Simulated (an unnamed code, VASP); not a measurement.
**CdBrCl: VASP beside the unnamed code**

INCAR

```
  PREC = Accurate
  ENCUT = 450
  EDIFF = 1E-7
  ISMEAR = 0
  SIGMA = 0.02
  LREAL = F
  LASPH = T
  NELM = 120
  ALGO = Normal
  ISIF = 2
  LWAVE = F
  LCHARG = F
  LDIPOL = T
  IDIPOL = 3
  DIPOL = 0.5 0.5 0.500
  GGA = PE
  IVDW = 12
  IBRION = 2
  NSW = 60
  EDIFFG = -0.01
  GGA_COMPAT = F
  NELMIN = 4
  NELMDL = -8
```

The input KPOINTS:

```
Automatic mesh
0
Gamma
  9 9 1
```

File POSCAR:

```
CdBrCl
1.0
    4.0441614380      0.0000000000      0.0000000000
   -2.0220807190      3.5023465423      0.0000000000
    0.0000000000      0.0000000000     32.0000000000
Cd Cl Br
1 1 1
Direct
    0.0000000000      0.0000000000      0.5019277553
    0.3333333333      0.6666666667      0.5516272125
    0.3333333333      0.6666666667      0.4464450322
```

Input for the unnamed code:

```yaml
crystal:
  lattice:
    - [4.044161438, 0.0, 0.0]
    - [-2.022080719, 3.5023465423, 0.0]
    - [0.0, 0.0, 32.0]
  atoms:
    - { symbol: Cd, position: [0.0, 0.0, 0.5019277553] }
    - { symbol: Cl, position: [0.3333333333, 0.6666666667, 0.5516272125] }
    - { symbol: Br, position: [0.3333333333, 0.6666666667, 0.4464450322] }
  periodic: [true, true, false]
basis:
  ecutwfc: 420
kpoints:
  mp_grid: { grid: [9, 9, 1] }
  band_path:
    path:
      - [0, 0, 0]
      - [0.5, 0, 0]
      - [0.333333333333, 0.333333333333, 0]
      - [0, 0, 0]
    npoints: 8
hamiltonian:
  xc: pbe
  dispersion: d3bj
scf:
  occupations: { method: gaussian, width: 0.02 }
output:
  forces: true
  stress: true
  eigenvalues: true
relax:
  adjacent_minimum: "off"
  f_tol: 0.01
  max_steps: 40
```

Change from the starting cell: biaxial strain +0.070, atoms relaxed.

Alike in both runs: task relaxation of the atoms; functional PBE; dispersion D3(BJ); k mesh 9 × 9 × 1; occupations gaussian, width 0.02 eV; no spin polarisation.

```csv
,VASP,unnamed code
version,VASP 6.6.1,unnamed code
potentials or method,"VASP PAW PBE potentials, release 64 (Cd, Cl, Br), cutoff 450 eV","scalar-relativistic, plane waves, PAW"
valence electrons in the cell,26,34
```

|  | VASP | unnamed code | unnamed code less VASP |
| --- | --- | --- | --- |
| gap on the k mesh at the Fermi level, each at its own relaxed structure (eV) | 2.24 | 2.23 | -0.007 |

VASP's potentials hold 26 valence electrons a cell and the unnamed code's 34, so a difference there can come from the potentials and not from the codes. The unnamed code's warnings: stress scf threshold loose.
